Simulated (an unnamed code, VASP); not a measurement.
# Ta2Ru in VASP and in the unnamed code

```xyz
6
Lattice="2.8524 -0.0135 0.0040 1.0202 5.3797 -0.0023 0.9693 1.3561 6.5420" Properties=species:S:1:pos:R:3 pbc="T T T"
Ta    2.9097    4.0399    4.3935
Ta    0.9627    1.3496    4.4813
Ta    1.9322    2.6824    2.1502
Ta    3.8792    5.3727    2.0624
Ru    1.0965    1.4141    0.0058
Ru    3.7455    5.3082    6.5379
```

Change from the starting cell: the structure that the rattled cell fell into.

Alike in both runs: functional PBE; k mesh 14 × 8 × 6; occupations gaussian, width 0.1 eV; no spin polarisation.

The unnamed code relaxed the structure, and its values are those at the end. VASP's run is a single point on that final structure, the one shown.

|  | VASP | unnamed code |
| --- | --- | --- |
| version | VASP 6.6.1 | unnamed code |
| potentials or method | VASP PAW PBE potentials, release 64 (Ta_pv, Ru_pv), cutoff 520 eV | scalar-relativistic, plane waves, PAW |
| valence electrons in the cell | 72 | 84 |

The unnamed code gave:

* gap on the k mesh at the Fermi level (eV): none
* pressure (GPa): 0.0
* rms of the force components (eV/Å): 0.001

Problem. What did VASP give for the same quantities?

Solution. gap on the k mesh at the Fermi level (eV): none; pressure (GPa): 0.1; rms of the force components (eV/Å): 0.003.

A gap of «none» marks a metal or a gap that the smearing closes. With one functional, cell and mesh, what is left measures potentials, basis and numerics. VASP's potentials hold 72 valence electrons a cell and the unnamed code's 84, so a difference there can come from the potentials and not from the codes.

Spin-orbit coupling is off throughout.

Run times:

- unnamed code: 19 min of wall time on 1 thread of an Intel Xeon at 2.5 GHz (Skylake/Cascade Lake), started by `dft run input.yaml --threads 1 --pin off --max-ram 2560MiB --backend cpu --events-out ev --progress --plain --runs-dir out`.

Each time is that of a single run on a host shared with other jobs, which can slow it. The unnamed code's time covers its whole relaxation, of 6 steps. The unnamed code was a development build. These times show the scale of the cost.
